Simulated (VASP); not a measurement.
# Si2Mo (Cm) in VASP: single point with PBE

Aim: the single point of Si2Mo with PBE.

Program: VASP 6.6.1. These are calculated values, not measurements. Logs are shortened: lines on timing, memory, paths and dates and some standing lists are left out, and cuts for length are marked.

## Step 1: The cell of the first run

The structure is monoclinic, space group Cm (No. 8). Conventional cell: a = 8.505 Å, b = 3.217 Å, c = 3.217 Å, α = 90.00°, β = 112.22°, γ = 90.00°. Within 3.3 Å of Si (site symmetry m) lie 5 Mo at 2.50 to 2.75 Å and 9 Si at 2.50 to 3.22 Å. Si (site symmetry m) has 9 Si at 2.50 to 3.22 Å and 5 Mo at 2.60 to 2.64 Å within 3.3 Å. Within 3.3 Å of Mo (site symmetry m) lie 10 Si at 2.50 to 2.75 Å and 4 Mo at 3.22 Å.

## Step 2: Single point, PBE (atoms displaced along several vibrational modes)

File INCAR:

```
SYSTEM = Si2Mo
ALGO = Normal
EDIFF = 1E-6
ENCUT = 520
GGA = PE
ISIF = 2
ISMEAR = 0
LASPH = .True.
LCHARG = .True.
LELF = .True.
LREAL = .False.
LVHAR = .True.
LWAVE = .False.
NBANDS = 18
NELM = 60
PREC = Accurate
SIGMA = 0.15
```

File KPOINTS:

```
k-points
0
Gamma
  18 18 18
  0 0 0
```

File POSCAR:

```
Si2Mo
1.0
   -1.6084858705      1.6084858705      3.9366136217
    1.6084858705     -1.6084858705      3.9366136217
    1.6084858705      1.6084858705     -3.9366136217
Si Mo
2 1
Direct
    0.3350971189      0.2814130912     -0.0536840277
    0.6649028811      0.6852014741      0.0202985930
    0.0000000000      0.0097720681      0.0097720681
```

Potentials or basis: VASP PAW PBE potentials, release 64 (Si, Mo_sv).

On the command line:

```console
$ cat potpaw_PBE.64/Si/POTCAR potpaw_PBE.64/Mo_sv/POTCAR > POTCAR
$ mpirun -np 1 vasp_std > vasp.out
```

OUTCAR:

```text
SYSTEM = Si2Mo
   EDIFF = 1E-6
   ENCUT = 520
   GGA = PE
   ISIF = 2
   ISMEAR = 0
   LASPH = .True.
   LREAL = .False.
   NELM = 60
   PREC = Accurate

 ion  position               nearest neighbor table
   1  0.335  0.281  0.946-   3 2.50   3 2.50   2 2.50   2 2.50   2 2.61   3 2.65   3 2.75   3 2.75
                             2 2.79   2 2.79
   2  0.665  0.685  0.020-   1 2.50   1 2.50   3 2.60   3 2.60   1 2.61   3 2.64   3 2.64   3 2.64
                             1 2.79   1 2.79
   3  0.000  0.010  0.010-   1 2.50   1 2.50   2 2.60   2 2.60   2 2.64   2 2.64   2 2.64   1 2.65
                             1 2.75   1 2.75

  LATTYP: Found a body centered tetragonal cell.
 ALAT       =     3.2169717410
 C/A-ratio  =     2.4474032964

  Lattice vectors:

 A1 = (  -1.6084858705,   1.6084858705,   3.9366136217)
 A2 = (   1.6084858705,  -1.6084858705,   3.9366136217)
 A3 = (   1.6084858705,   1.6084858705,  -3.9366136217)

Analysis of symmetry for initial positions (statically):
=====================================================================
 Subroutine PRICEL returns:
 Original cell was already a primitive cell.

 Routine SETGRP: Setting up the symmetry group for a
 body centered tetragonal supercell.

 Subroutine GETGRP returns: Found  2 space group operations
 (whereof  2 operations were pure point group operations)
 out of a pool of 16 trial point group operations.

The static configuration has the point symmetry C_1h.

Analysis of symmetry for dynamics (positions and initial velocities):
=====================================================================
 Subroutine PRICEL returns:
 Original cell was already a primitive cell.

 Routine SETGRP: Setting up the symmetry group for a
 body centered tetragonal supercell.

 Subroutine GETGRP returns: Found  2 space group operations
 (whereof  2 operations were pure point group operations)
 out of a pool of 16 trial point group operations.

The dynamic configuration has the point symmetry C_1h.

 Subroutine INISYM returns: Found  2 space group operations
 (whereof  2 operations are pure point group operations),
 and found     1 'primitive' translations

----------------------------------------------------------------------------------------

                                     Primitive cell

  volume of cell :      40.7396

  direct lattice vectors                    reciprocal lattice vectors
    -1.608485871  1.608485871  3.936613622     0.000000000  0.310851347  0.127012719
     1.608485871 -1.608485871  3.936613622     0.310851347  0.000000000  0.127012719
     1.608485871  1.608485871 -3.936613622     0.310851347  0.310851347  0.000000000

  length of vectors
     4.546578977  4.546578977  4.546578977     0.335798736  0.335798736  0.439610191

  position of ions in fractional coordinates (direct lattice)
     0.335097119  0.281413091  0.946315972
     0.664902881  0.685201474  0.020298593
     0.000000000  0.009772068  0.009772068

  ion indices of the primitive-cell ions
   primitive index   ion index
                 1           1
                 2           2
                 3           3

----------------------------------------------------------------------------------------

 KPOINTS: k-points

Automatic generation of k-mesh.
 Grid dimensions read from file:
 generate k-points for:   18   18   18

 Generating k-lattice:

  Cartesian coordinates                     Fractional coordinates (reciprocal lattice)
     0.000000000  0.017269519  0.007056262     0.055555556  0.000000000 -0.000000000
     0.017269519  0.000000000  0.007056262     0.000000000  0.055555556 -0.000000000
     0.017269519  0.017269519  0.000000000     0.000000000  0.000000000  0.055555556

  Length of vectors
     0.018655485  0.018655485  0.024422788

  Shift w.r.t. Gamma in fractional coordinates (k-lattice)
     0.000000000  0.000000000  0.000000000

 Subroutine IBZKPT returns following result:
 ===========================================

 Found   1550 irreducible k-points:

 Following reciprocal coordinates:
            Coordinates               Weight
  0.000000  0.000000  0.000000      1.000000
  0.055556 -0.000000  0.000000      4.000000
 -0.000000  0.055556  0.000000      2.000000
  0.055556 -0.000000 -0.055556      2.000000
  0.111111 -0.000000  0.000000      4.000000
 -0.000000  0.111111  0.000000      2.000000
[... 16 lines left out ...]
  0.444444  0.000000 -0.000000      4.000000
  0.000000  0.444444 -0.000000      2.000000
 [... further k-points ...]
   k-points           NKPTS =   1550   k-points in BZ     NKDIM =   1550   number of bands    NBANDS=     18
   number of dos      NEDOS =    301   number of ions     NIONS =      3
   total plane-waves  NPLWV =  46656
   dimension x,y,z NGX =    36 NGY =   36 NGZ =   36
   dimension x,y,z NGXF=    72 NGYF=   72 NGZF=   72
   ions per type =               2   1
   NGX,Y,Z   is equivalent  to a cutoff of  13.16, 13.16, 13.16 a.u.
   NGXF,Y,Z  is equivalent  to a cutoff of  26.33, 26.33, 26.33 a.u.
 SYSTEM =  Si2Mo
   PREC   = accura    normal or accurate (medium, high low for compatibility)
   ISTART =      0    job   : 0-new  1-cont  2-samecut
   ICHARG =      2    charge: 1-file 2-atom 10-const
   ISPIN  =      1    spin polarized calculation?
   LNONCOLLINEAR =      F non collinear calculations
   LSORBIT =      F    spin-orbit coupling
   LASPH  =      T    aspherical Exc in radial PAW
   ENCUT  =  520.0 eV  38.22 Ry    6.18 a.u.   8.45  8.45  8.45*2*pi/ulx,y,z
   NELM   =     60;   NELMIN=  2; NELMDL= -5     # of ELM steps
   EDIFF  = 0.1E-05   stopping-criterion for ELM
   LREAL  =      F    real-space projection
   EDIFFG = 0.1E-04   stopping-criterion for IOM
   NSW    =      0    number of steps for IOM
   IBRION =     -1    ionic relax: 0-MD 1-quasi-New 2-CG
   NFREE  =      0    steps in history (QN), initial steepest desc. (CG)
   ISIF   =      2    stress and relaxation
   ISYM   =      2    0-nonsym 1-usesym 2-fastsym
   POTIM  = 0.5000    time-step for ionic-motion
   TEBEG  =    0.0;   TEEND  =   0.0 temperature during run
   PSTRESS=    0.0 pullay stress
   NELECT =      22.0000    total number of electrons
   NUPDOWN=      -1.0000    fix difference up-down
   EMIN   =  10.00;   EMAX   =-10.00  energy-range for DOS
   EFERMI =   0.00;   METHOD = LEGACY
   ISMEAR =     0;   SIGMA  =   0.15  broadening in eV -4-tet -1-fermi 0-gaus
   EFERMI_NEDOS =   21; number of points for ismear=-14 and -15
   IALGO  =     38    algorithm
   IMIX   =      4    mixing-type and parameters
     AMIX     =   0.40;   BMIX     =  1.00
     AMIX_MAG =   1.60;   BMIX_MAG =  1.00
  volume/ion in A,a.u.               =      13.58        91.64
  Fermi-wavevector in a.u.,A,eV,Ry     =   1.333143  2.519274 24.181218  1.777269
  Thomas-Fermi vector in A             =   2.462024
   LORBIT       =      0    0 simple, 1 ext, 2 COOP (PROOUT), +10 PAW based schemes
   GGA     = PE    functional components
   LHFCALC =     F    Hartree Fock is set to
   AEXX    =    0.0000 exact exchange contribution
   IVDW    =     0    specifies the selected vdW correction
   LEPSILON=     F    determine dielectric tensor
   LRPA    =     F    only Hartree local field effects (RPA)
 non-spin polarized calculation
 Gauss-broadening in eV      SIGMA  =   0.15
  energy-cutoff  :      520.00
  volume of cell :       40.74
 maximum number of plane-waves:      1134
 NGX is ok and might be reduce to    36

 number of electron      22.0000000 magnetization

 Free energy of the ion-electron system (eV)
  ---------------------------------------------------
  ext. energy  EPLUGINS =         0.00000000
  ---------------------------------------------------
  free energy    TOTEN  =       -23.07926486 eV

  energy without entropy =      -23.07639855  energy(sigma->0) =      -23.07783171

 E-fermi :  12.0876     XC(G=0): -12.3598

 val. band max:       12.0841156601   @ k =  -0.3333   0.4444   0.5000
 cond. band min:      12.0876490656   @ k =  -0.0556   0.0556   0.0000
 fundamental gap:      0.0035334055
 Fermi energy:        12.0876452589

 k-point     1 :       0.0000    0.0000    0.0000
  band No.  band energies     occupation
      1     -48.6625      2.00000
      2     -22.8495      2.00000
      3     -22.7482      2.00000
      4     -22.6958      2.00000
      5      -1.2836      2.00000
      6       5.7460      2.00000
[... 10 lines left out ...]
     17      17.0437      0.00000
     18      17.3630      0.00000

 k-point     2 :       0.0556   -0.0000    0.0000
  band No.  band energies     occupation
      1     -48.6620      2.00000
      2     -22.8489      2.00000
      3     -22.7557      2.00000
      4     -22.6952      2.00000
      5      -1.2280      2.00000
      6       5.7489      2.00000
[... 10 lines left out ...]
     17      17.3903      0.00000
     18      17.4518      0.00000

 k-point     3 :      -0.0000    0.0556    0.0000
  band No.  band energies     occupation
      1     -48.6620      2.00000
      2     -22.8507      2.00000
      3     -22.7475      2.00000
      4     -22.7016      2.00000
      5      -1.2294      2.00000
      6       5.7358      2.00000
[... 10 lines left out ...]
     17      17.0790      0.00000
     18      17.7705      0.00000

 k-point     4 :       0.0556   -0.0000   -0.0556
  band No.  band energies     occupation
      1     -48.6620      2.00000
      2     -22.8510      2.00000
      3     -22.7475      2.00000
      4     -22.7013      2.00000
      5      -1.2278      2.00000
      6       5.7589      2.00000
[... 10 lines left out ...]
     17      17.0943      0.00000
     18      17.6090      0.00000

 k-point     5 :       0.1111   -0.0000    0.0000
  band No.  band energies     occupation
      1     -48.6605      2.00000
      2     -22.8472      2.00000
      3     -22.7773      2.00000
      4     -22.6933      2.00000
      5      -1.0624      2.00000
      6       5.7457      2.00000
[... 10 lines left out ...]
     17      17.6614      0.00000
     18      18.2394      0.00000

 k-point     6 :      -0.0000    0.1111    0.0000
  band No.  band energies     occupation
      1     -48.6605      2.00000
      2     -22.8547      2.00000
      3     -22.7456      2.00000
      4     -22.7171      2.00000
      5      -1.0682      2.00000
      6       5.6941      2.00000
[... 10 lines left out ...]
     17      17.2553      0.00000
     18      18.5674      0.00000

 k-point     7 :       0.1111   -0.0000   -0.1111
  band No.  band energies     occupation
      1     -48.6605      2.00000
      2     -22.8561      2.00000
      3     -22.7456      2.00000
      4     -22.7160      2.00000
      5      -1.0617      2.00000
      6       5.7899      2.00000
[... 10 lines left out ...]
     17      17.3471      0.00000
     18      18.2834      0.00000

 k-point     8 :       0.1667    0.0000   -0.0000
  band No.  band energies     occupation
      1     -48.6582      2.00000
      2     -22.8445      2.00000
      3     -22.8102      2.00000
      4     -22.6905      2.00000
      5      -0.7906      2.00000
      6       5.6934      2.00000
[... 10 lines left out ...]
     17      18.1994      0.00000
     18      19.2412      0.00000
[... 229 lines left out ...]
     17      19.2833      0.00000
     18      20.6765      0.00000

 k-point    20 :       0.3889    0.0000   -0.0000
  band No.  band energies     occupation
      1     -48.6472      2.00000
      2     -22.9645      2.00000
      3     -22.8314      2.00000
      4     -22.6769      2.00000
      5       1.2000      2.00000
      6       3.9432      2.00000
[... 10 lines left out ...]
     17      18.8122      0.00000
     18      20.4048      0.00000

 k-point    21 :       0.0000    0.3889   -0.0000
  band No.  band energies     occupation
      1     -48.6474      2.00000
      2     -22.9642      2.00000
      3     -22.7775      2.00000
      4     -22.7281      2.00000
      5       1.0846      2.00000
      6       3.9138      2.00000
[... 10 lines left out ...]
     17      18.2537      0.00000
     18      20.1482      0.00000

 k-point    22 :       0.3889    0.0000   -0.3889
  band No.  band energies     occupation
      1     -48.6473      2.00000
      2     -22.9710      2.00000
      3     -22.7727      2.00000
      4     -22.7281      2.00000
      5       1.1950      2.00000
      6       4.2295      2.00000
[... 10 lines left out ...]
     17      19.1077      0.00000
     18      20.0795      0.00000

 k-point    23 :       0.4444    0.0000   -0.0000
  band No.  band energies     occupation
      1     -48.6457      2.00000
      2     -22.9854      2.00000
      3     -22.8296      2.00000
      4     -22.6750      2.00000
      5       1.8626      2.00000
      6       3.2603      2.00000
[... 10 lines left out ...]
     17      18.3399      0.00000
     18      19.8431      0.00000

 k-point    24 :       0.0000    0.4444   -0.0000
  band No.  band energies     occupation
      1     -48.6459      2.00000
      2     -22.9823      2.00000
      3     -22.7784      2.00000
      4     -22.7261      2.00000
      5       1.6505      2.00000
      6       3.3390      2.00000
[... 10 lines left out ...]
     17      17.9154      0.00000
     18      19.2797      0.00000

 [... further k-points ...]

------------------------ aborting loop because EDIFF is reached ----------------------------------------

  FORCE on cell =-STRESS in cart. coord.  units (eV):
  Direction    XX          YY          ZZ          XY          YZ          ZX
  --------------------------------------------------------------------------------------
  -------------------------------------------------------------------------------------
  Total        0.3821671      0.9591857      0.5147686      0.0000000      0.0000000     -0.3862210
  in kB       15.0295714     37.7221128     20.2444221      0.0000000      0.0000000    -15.1889991
  external PRESSURE =      24.3320354 kB  Pullay stress =       0.0000000 kB

 VOLUME and BASIS-vectors are now :
 -----------------------------------------------------------------------------
  energy-cutoff  :      520.00
  volume of cell :       40.74
      direct lattice vectors                 reciprocal lattice vectors
    -1.608485871  1.608485871  3.936613622     0.000000000  0.310851347  0.127012719
     1.608485871 -1.608485871  3.936613622     0.310851347  0.000000000  0.127012719
     1.608485871  1.608485871 -3.936613622     0.310851347  0.310851347  0.000000000

 POSITION                                       TOTAL-FORCE (eV/Angst)
 -----------------------------------------------------------------------------------
      1.43579      1.60849     -1.29832         1.656721     -0.000000     -0.089906
      0.06530     -0.00000      5.23493        -0.868611      0.000000     -0.222826
      0.03144      0.00000      0.00000        -0.788110     -0.000000      0.312732
 -----------------------------------------------------------------------------------
    total drift:                               -0.000073      0.000000      0.000032

  FREE ENERGIE OF THE ION-ELECTRON SYSTEM (eV)
  ---------------------------------------------------
  free  energy   TOTEN  =       -23.0792648589 eV

  energy  without entropy=      -23.0763985529  energy(sigma->0) =      -23.07783171
```

It took 38 min on 1 thread of Intel Xeon 8259CL, shared host; peak memory 1.1 GiB.

Results:

```
Free energy            : -23.0793 eV
Pressure               : 2.4 GPa
Largest force          : 1.659 eV/Å
Band gap on the k mesh : zero (bands 11 and 12 overlap by 0.80 eV)
```

Forces in eV/Å, atoms in the order of the input:
```
Si   1.657  0.000 -0.090
Si  -0.869  0.000 -0.223
Mo  -0.788  0.000  0.313
```

Caveat: the cell differs from its parent crystal (atoms displaced along several vibrational modes); forces of over 1 eV/Å act on the atoms, so gaps and moduli don't describe the material at rest.
